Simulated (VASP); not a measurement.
# WS2 (R3m) in VASP: notebook, part 2 of 2

VASP 6.6.1. Earlier steps stand in the parts before.

## 3. Single point, PBE, collinear spin

This run uses another cell than the first one, of 17.74 Å³/atom.

INCAR

```
PREC = Accurate
ENCUT = 520
EDIFF = 1E-6
ISMEAR = -1
SIGMA = 0.02
LREAL = False
LASPH = True
NELM = 150
ALGO = Normal
ISIF = 2
LWAVE = False
LCHARG = False
ISPIN = 2
MAGMOM = 2 0 0
LORBIT = 11
LMAXMIX = 4
GGA = PE
NBANDS = 24
KPAR = 4
```

KPOINTS

```
regular mesh
0
Gamma
  16 16 16
```

POSCAR

```
WS2
1.0
    1.5790000000      0.9116360751      6.1633333333
   -1.5790000000      0.9116360751      6.1633333333
    0.0000000000     -1.8232721501      6.1633333333
W S
1 2
Direct
    0.0006633804      0.0006633804      0.0006633804
    0.2488641217      0.2488641217      0.2488641217
    0.4191724979      0.4191724979      0.4191724979
```

Potentials or basis: VASP PAW PBE potentials, release 64 (W_sv, S).

Run with:

```sh
> cat potpaw_PBE.64/W_sv/POTCAR potpaw_PBE.64/S/POTCAR > POTCAR
> mpirun -np 4 vasp_std > vasp.out
```

OUTCAR:

```text
PREC = Accurate
   ENCUT = 520
   EDIFF = 1E-6
   ISMEAR = -1
   LREAL = False
   LASPH = True
   NELM = 150
   ISIF = 2
   ISPIN = 2
   LORBIT = 11
   GGA = PE

 ion  position               nearest neighbor table
   1  0.001  0.001  0.001-   2 2.41   2 2.41   2 2.41   3 2.41   3 2.41   3 2.41
   2  0.249  0.249  0.249-   1 2.41   1 2.41   1 2.41
   3  0.419  0.419  0.419-   1 2.41   1 2.41   1 2.41

  LATTYP: Found a trigonal (rhomboedric) cell.
 ALAT       =     6.4273633094
 COS(alpha) =     0.8792940837

  Lattice vectors:

 A1 = (   1.5790000000,   0.9116360751,   6.1633333333)
 A2 = (  -1.5790000000,   0.9116360751,   6.1633333333)
 A3 = (   0.0000000000,  -1.8232721501,   6.1633333333)

Analysis of symmetry for initial positions (statically):
=====================================================================
 Subroutine PRICEL returns:
 Original cell was already a primitive cell.

 Routine SETGRP: Setting up the symmetry group for a
 trigonal (rhombohedral) supercell.

 Subroutine GETGRP returns: Found  6 space group operations
 (whereof  6 operations were pure point group operations)
 out of a pool of 12 trial point group operations.

The static configuration has the point symmetry C_3v.

Analysis of symmetry for dynamics (positions and initial velocities):
=====================================================================
 Subroutine PRICEL returns:
 Original cell was already a primitive cell.

 Routine SETGRP: Setting up the symmetry group for a
 trigonal (rhombohedral) supercell.

 Subroutine GETGRP returns: Found  6 space group operations
 (whereof  6 operations were pure point group operations)
 out of a pool of 12 trial point group operations.

The dynamic configuration has the point symmetry C_3v.

Analysis of structural, dynamic, and magnetic symmetry:
=====================================================================
 Subroutine PRICEL returns:
 Original cell was already a primitive cell.

 Routine SETGRP: Setting up the symmetry group for a
 trigonal (rhombohedral) supercell.

 Subroutine GETGRP returns: Found  6 space group operations
 (whereof  6 operations were pure point group operations)
 out of a pool of 12 trial point group operations.

The overall configuration has the point symmetry C_3v.

 Subroutine INISYM returns: Found  6 space group operations
 (whereof  6 operations are pure point group operations),
 and found     1 'primitive' translations

----------------------------------------------------------------------------------------

                                     Primitive cell

  volume of cell :      53.2317

  direct lattice vectors                    reciprocal lattice vectors
     1.579000000  0.911636075  6.163333333     0.316656111  0.182821491  0.054083288
    -1.579000000  0.911636075  6.163333333    -0.316656111  0.182821491  0.054083288
     0.000000000 -1.823272150  6.163333333     0.000000000 -0.365642982  0.054083288

  length of vectors
     6.427363309  6.427363309  6.427363309     0.369621147  0.369621147  0.369621147

  position of ions in fractional coordinates (direct lattice)
[... 74 lines left out ...]
   ICHARG =      2    charge: 1-file 2-atom 10-const
   ISPIN  =      2    spin polarized calculation?
   LNONCOLLINEAR =      F non collinear calculations
   LSORBIT =      F    spin-orbit coupling
   LASPH  =      T    aspherical Exc in radial PAW
   ENCUT  =  520.0 eV  38.22 Ry    6.18 a.u.  11.95 11.95 11.95*2*pi/ulx,y,z
   NELM   =    150;   NELMIN=  2; NELMDL= -5     # of ELM steps
   EDIFF  = 0.1E-05   stopping-criterion for ELM
   LREAL  =      F    real-space projection
   EDIFFG = 0.1E-04   stopping-criterion for IOM
   NSW    =      0    number of steps for IOM
   IBRION =     -1    ionic relax: 0-MD 1-quasi-New 2-CG
   NFREE  =      0    steps in history (QN), initial steepest desc. (CG)
   ISIF   =      2    stress and relaxation
   ISYM   =      2    0-nonsym 1-usesym 2-fastsym
   POTIM  = 0.5000    time-step for ionic-motion
   TEBEG  =    0.0;   TEEND  =   0.0 temperature during run
   PSTRESS=    0.0 pullay stress
   NELECT =      26.0000    total number of electrons
   NUPDOWN=      -1.0000    fix difference up-down
   EMIN   =  10.00;   EMAX   =-10.00  energy-range for DOS
   EFERMI =   0.00;   METHOD = LEGACY
   ISMEAR =    -1;   SIGMA  =   0.02  broadening in eV -4-tet -1-fermi 0-gaus
   EFERMI_NEDOS =   21; number of points for ismear=-14 and -15
   IALGO  =     38    algorithm
   IMIX   =      4    mixing-type and parameters
     AMIX     =   0.40;   BMIX     =  1.00
     AMIX_MAG =   1.60;   BMIX_MAG =  1.00
  volume/ion in A,a.u.               =      17.74       119.74
  Fermi-wavevector in a.u.,A,eV,Ry     =   1.289266  2.436359 22.615687  1.662206
  Thomas-Fermi vector in A             =   2.421169
   LORBIT       =     11    0 simple, 1 ext, 2 COOP (PROOUT), +10 PAW based schemes
   GGA     = PE    functional components
   LHFCALC =     F    Hartree Fock is set to
   AEXX    =    0.0000 exact exchange contribution
   IVDW    =     0    specifies the selected vdW correction
   LEPSILON=     F    determine dielectric tensor
   LRPA    =     F    only Hartree local field effects (RPA)
 spin polarized calculation
  energy-cutoff  :      520.00
  volume of cell :       53.23
 maximum number of plane-waves:      1449
   NGX = 23   NGY = 23   NGZ = 23

 number of electron      26.0000001 magnetization      -0.0001524

 number of electron      26.0000001 magnetization       0.0000838

 Free energy of the ion-electron system (eV)
  ---------------------------------------------------
  ext. energy  EPLUGINS =         0.00000000
  ---------------------------------------------------
  free energy    TOTEN  =       -23.61433377 eV

  energy without entropy =      -23.61433377  energy(sigma->0) =      -23.61433377

 E-fermi :   8.0166     XC(G=0): -10.9557

 val. band max:        7.4703488547   @ k =   0.5000   0.5000   0.5000
 cond. band min:       8.5025014506   @ k =  -0.1875   0.1875   0.0000
 fundamental gap:      1.0321525960
 Fermi energy:         8.0165923474

 spin component 1

 k-point     1 :       0.0000    0.0000    0.0000
  band No.  band energies     occupation
      1     -67.1484      1.00000
      2     -31.4045      1.00000
      3     -31.2273      1.00000
      4     -31.2273      1.00000
      5      -8.1308      1.00000
      6      -6.1680      1.00000
[... 637 lines left out ...]
     23      18.3479      0.00000
     24      19.2779      0.00000

 [... further k-points ...]

 spin component 2

 k-point     1 :       0.0000    0.0000    0.0000
  band No.  band energies     occupation
      1     -67.1484      1.00000
      2     -31.4044      1.00000
      3     -31.2272      1.00000
      4     -31.2272      1.00000
      5      -8.1308      1.00000
      6      -6.1680      1.00000
[... 637 lines left out ...]
     23      18.3479      0.00000
     24      19.2778      0.00000

 [... further k-points ...]

------------------------ aborting loop because EDIFF is reached ----------------------------------------

  FORCE on cell =-STRESS in cart. coord.  units (eV):
  Direction    XX          YY          ZZ          XY          YZ          ZX
  --------------------------------------------------------------------------------------
  -------------------------------------------------------------------------------------
  Total        1.2289082      1.2289082      1.0571982      0.0000000      0.0000000      0.0000000
  in kB       36.9878851     36.9878851     31.8197283      0.0000000      0.0000000      0.0000000
  external PRESSURE =      35.2651661 kB  Pullay stress =       0.0000000 kB

 VOLUME and BASIS-vectors are now :
 -----------------------------------------------------------------------------
  energy-cutoff  :      520.00
  volume of cell :       53.23
      direct lattice vectors                 reciprocal lattice vectors
     1.579000000  0.911636075  6.163333333     0.316656111  0.182821491  0.054083288
    -1.579000000  0.911636075  6.163333333    -0.316656111  0.182821491  0.054083288
     0.000000000 -1.823272150  6.163333333     0.000000000 -0.365642982  0.054083288

 POSITION                                       TOTAL-FORCE (eV/Angst)
 -----------------------------------------------------------------------------------
      0.00000      0.00000      0.01227         0.000000     -0.000000     -0.000522
      0.00000      0.00000      4.60150         0.000000     -0.000000     -0.004532
      0.00000      0.00000      7.75050         0.000000      0.000000      0.005055
 -----------------------------------------------------------------------------------
    total drift:                               -0.000000      0.000000     -0.000085

  FREE ENERGIE OF THE ION-ELECTRON SYSTEM (eV)
  ---------------------------------------------------
  free  energy   TOTEN  =       -23.6143337738 eV

  energy  without entropy=      -23.6143337738  energy(sigma->0) =      -23.61433377

 total charge

# of ion       s       p       d       tot
------------------------------------------
    1        2.320   6.330   3.383  12.034
    2        1.360   2.365   0.000   3.726
    3        1.361   2.365   0.000   3.725
--------------------------------------------------
tot          5.041  11.060   3.383  19.485

 magnetization (x)

# of ion       s       p       d       tot
------------------------------------------
    1        0.000   0.000   0.000   0.000
    2       -0.000  -0.000   0.000  -0.000
    3       -0.000  -0.000   0.000  -0.000
--------------------------------------------------
tot          0.000  -0.000   0.000  -0.000
```

OSZICAR:

```text
N       E                     dE             d eps       ncg     rms          rms(c)
DAV:   1     0.201546309936E+03    0.20155E+03   -0.12527E+04 40056   0.108E+03
DAV:   2    -0.143193908233E+02   -0.21587E+03   -0.20627E+03 46200   0.306E+02
DAV:   3    -0.243677368351E+02   -0.10048E+02   -0.99637E+01 50960   0.634E+01
DAV:   4    -0.244941855235E+02   -0.12645E+00   -0.12642E+00 45600   0.780E+00
DAV:   5    -0.244963096623E+02   -0.21241E-02   -0.21240E-02 52008   0.104E+00    0.283E+01
DAV:   6    -0.236561428063E+02    0.84017E+00   -0.53624E+00 44264   0.143E+01    0.120E+01
DAV:   7    -0.236519648020E+02    0.41780E-02   -0.11314E+00 41696   0.608E+00    0.785E+00
DAV:   8    -0.236150347170E+02    0.36930E-01   -0.14416E-01 52184   0.223E+00    0.239E+00
DAV:   9    -0.236142443359E+02    0.79038E-03   -0.24110E-02 45200   0.894E-01    0.838E-01
DAV:  10    -0.236142212403E+02    0.23096E-04   -0.68459E-03 48424   0.524E-01    0.276E-01
DAV:  11    -0.236143049828E+02   -0.83743E-04   -0.60191E-04 50432   0.137E-01    0.123E-01
DAV:  12    -0.236143069051E+02   -0.19222E-05   -0.55788E-05 46992   0.412E-02    0.470E-02
DAV:  13    -0.236143214278E+02   -0.14523E-04   -0.16118E-05 46136   0.218E-02    0.234E-02
DAV:  14    -0.236143332581E+02   -0.11830E-04   -0.11113E-05 45424   0.187E-02    0.592E-03
DAV:  15    -0.236143337738E+02   -0.51575E-06   -0.72861E-07 38336   0.507E-03
   1 F= -.23614334E+02 E0= -.23614334E+02  d E =-.686620E-13  mag=    -0.0000
```

Run time: 28 min. Hardware: 4 MPI ranks of Oxide Virtual Turin-like, shared host; peak memory 0.96 GiB.

What came out:

| Item | Value |
| --- | --- |
| Free energy | -23.6143 eV |
| Pressure | 3.5 GPa |
| Largest force | 0.005 eV/Å |
| Band gap on the k mesh | 1.03 eV (least direct gap 2.06 eV) |
| Net moment | 0.00 μB per cell |
| Valence electrons inside the program's atomic spheres | W 12.03; S 3.73 |

Forces in eV/Å, atoms in the order of the input:
```
W    0.000  0.000 -0.001
S    0.000  0.000 -0.005
S    0.000  0.000  0.005
```

Stress tensor (GPa, compression positive):
```
3.70 0.00 0.00
0.00 3.70 0.00
0.00 0.00 3.18
```

Levels at points of the mesh, in eV from the valence-band top:
Spin up:
```csv
k point,band 10,band 11,band 12,band 13,band 14,band 15,band 16,band 17
"(0.00, 0.00, 0.00)",-2.22,-2.22,-1.52,-1.24,2.25,2.25,2.51,2.51
"(0.50, 0.00, 0.00)",-4.08,-2.58,-1.76,-1.69,2.36,2.62,3.67,3.86
"(0.50, 0.50, 0.00)",-4.00,-3.18,-1.97,-1.53,2.31,2.78,3.23,4.37
"(0.50, 0.50, 0.50)",-3.46,-2.19,-2.19,0.00,2.32,2.32,2.39,2.39
```
Spin down:
```tsv
k point	band 10	band 11	band 12	band 13	band 14	band 15	band 16	band 17
(0.00, 0.00, 0.00)	-2.22	-2.22	-1.52	-1.24	2.25	2.25	2.51	2.51
(0.50, 0.00, 0.00)	-4.08	-2.58	-1.76	-1.69	2.36	2.62	3.67	3.86
(0.50, 0.50, 0.00)	-4.00	-3.18	-1.97	-1.53	2.31	2.78	3.23	4.37
(0.50, 0.50, 0.50)	-3.46	-2.19	-2.19	0.00	2.32	2.32	2.39	2.39
```

Caveat: the cell stands under pressure; spin-orbit coupling is left out, which moves the levels of the heavy elements. A k mesh can miss the band edges.

## 4. Single point, PBE, collinear spin (17.39 Å³/atom)

This run uses another cell than the first one, of 17.39 Å³/atom.

INCAR

```
SYSTEM = WS2
PREC = Accurate ; ENCUT = 520
EDIFF = 1E-6 ; ISMEAR = -1
SIGMA = 0.02 ; LREAL = .False.
LASPH = .True. ; NELM = 150
ALGO = Normal ; ISIF = 2
LWAVE = .False. ; LCHARG = .True.
ISPIN = 2 ; MAGMOM = 2 0 0
LORBIT = 11 ; LMAXMIX = 4
GGA = PE ; LVHAR = .True.
NBANDS = 24 ; KPAR = 4
```

KPOINTS

```
regular mesh
0
Gamma
  16 16 16
  0 0 0
```

POSCAR

```
WS2
1.0
    1.5684023653      0.9055175278      6.1219674337
   -1.5684023653      0.9055175278      6.1219674337
    0.0000000000     -1.8110350556      6.1219674337
W S
1 2
Direct
    0.0006596261      0.0006596261      0.0006596261
    0.2479372876      0.2479372876      0.2479372876
    0.4201030862      0.4201030862      0.4201030862
```

Run with:

```sh
> cat potpaw_PBE.64/W_sv/POTCAR potpaw_PBE.64/S/POTCAR > POTCAR
> mpirun -np 4 vasp_std > vasp.out
```

It took 15 min on 4 MPI ranks of Oxide Virtual Turin-like, shared host; peak memory 0.95 GiB.

It converged, with:

| Item | Value |
| --- | --- |
| Free energy | -23.5848 eV |
| Pressure | 5.3 GPa |
| Largest force | 0.004 eV/Å |
| Band gap on the k mesh | 1.00 eV (least direct gap 2.15 eV) |
| Net moment | 0.00 μB per cell |
| Valence electrons inside the program's atomic spheres | W 12.06; S 3.73 |

Forces in eV/Å, atoms in the order of the input:
```
W    0.000  0.000  0.000
S    0.000  0.000 -0.004
S    0.000  0.000  0.004
```

Stress tensor (GPa, compression positive):
```
6.02 0.00 0.00
0.00 6.02 0.00
0.00 0.00 3.82
```

Levels at points of the mesh, in eV from the valence-band top:
Spin up:
| k point | band 10 | band 11 | band 12 | band 13 | band 14 | band 15 | band 16 | band 17 |
| --- | --- | --- | --- | --- | --- | --- | --- | --- |
| (0.00, 0.00, 0.00) | -2.15 | -2.15 | -1.50 | -1.33 | 2.31 | 2.31 | 2.57 | 2.57 |
| (0.50, 0.00, 0.00) | -4.06 | -2.61 | -1.71 | -1.68 | 2.48 | 2.66 | 3.74 | 3.88 |
| (0.50, 0.50, 0.00) | -3.97 | -3.25 | -1.92 | -1.52 | 2.43 | 2.84 | 3.29 | 4.44 |
| (0.50, 0.50, 0.50) | -3.40 | -2.11 | -2.11 | 0.00 | 2.37 | 2.37 | 2.45 | 2.45 |
Spin down:
```
           k point  band 9  band 10  band 11  band 12  band 13  band 14  band 15  band 16  band 17  band 18
(0.00, 0.00, 0.00)   -3.38    -2.15    -2.15    -1.50    -1.33     2.31     2.31     2.57     2.57     4.91
(0.50, 0.00, 0.00)   -5.31    -4.06    -2.61    -1.71    -1.68     2.48     2.66     3.74     3.88     4.57
(0.50, 0.50, 0.00)   -4.98    -3.97    -3.25    -1.92    -1.52     2.43     2.84     3.29     4.44     5.08
(0.50, 0.50, 0.50)   -3.40    -3.40    -2.11    -2.11     0.00     2.37     2.37     2.45     2.45     5.13
```

Caveat: the cell stands under pressure; spin-orbit coupling is left out, which moves the levels of the heavy elements.

## 5. The runs side by side

| cell | gap on the mesh (eV) | pressure (GPa) | moment (μB) | largest force (eV/Å) |
| --- | --- | --- | --- | --- |
| a = 6.340 Å, angles 28.4°, 3 atoms, atomic positions A | 0.95 | 7.3 | 0.00 | 0.01 |
| a = 6.427 Å, angles 28.4°, 3 atoms, atomic positions B | 1.03 | 3.5 | 0.00 | 0.01 |
| a = 6.384 Å, angles 28.4°, 3 atoms, atomic positions C | 1.00 | 5.3 | 0.00 | - |

Alike in all rows: task single point; level PBE; potentials or basis VASP PAW PBE potentials, release 64 (W_sv, S); spin collinear; k mesh 16 × 16 × 16; cutoff (eV) 520; smearing fermi-dirac 0.02 eV.

Caveats: the cell stands under pressure; spin-orbit coupling is left out, which moves the levels of the heavy elements.

Absolute energies hang on the potentials; compare differences alone.
